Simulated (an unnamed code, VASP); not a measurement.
# One calculation of SiO, two programs

```xyz
4
Lattice="3.4311 0.0000 0.0000 -1.7155 2.9714 0.0000 0.0000 0.0000 6.7933" Properties=species:S:1:pos:R:3 pbc="T T T"
Si    0.0000    1.9809    1.6983
Si    1.7155    0.9905    5.0950
O     0.0000    1.9809    5.0950
O     1.7155    0.9905    1.6983
```

Alike in both runs: task relaxation of cell and atoms; functional PBE; k mesh 12 × 12 × 6; occupations gaussian, width 0.01 eV; no spin polarisation.

```csv
,VASP,unnamed code
version,VASP 6.6.1,unnamed code
potentials or method,"VASP PAW PBE potentials, release 64 (Si, O)","scalar-relativistic, plane waves, PAW"
plane-wave cutoff (eV),600,420
valence electrons in the cell,20,20
```

VASP gave:

* gap on the k mesh at the Fermi level, each at its own relaxed structure (eV): 0.12
* relaxed volume (Å³/atom): 17.42
* relaxed length of the cell vector where the two differ most in proportion (Å): 6.793

Problem. Which values does the unnamed code return?

Solution. gap on the k mesh at the Fermi level, each at its own relaxed structure (eV): 0.11; relaxed volume (Å³/atom): 17.54; relaxed length of the cell vector where the two differ most in proportion (Å): 6.851.

How long it took:

|  | VASP | unnamed code |
| --- | --- | --- |
| wall time | not given | 13 s |
| run on | 1 core | 1 thread |
| processor | Intel Xeon 6975P-C (Granite Rapids) | Intel Xeon 6975P-C (Granite Rapids) |
| launch command | `mpirun -np 1 vasp_std > vasp.out` | `dft run input.yaml --threads 1 --pin off --max-ram 2560MiB --backend cpu --events-out ev --progress --plain --runs-dir out` |

Each time is that of a single run on a host shared with other jobs, which can slow it. The unnamed code's time covers its whole relaxation, of 6 steps. The unnamed code was a development build. These times show the scale of the cost.
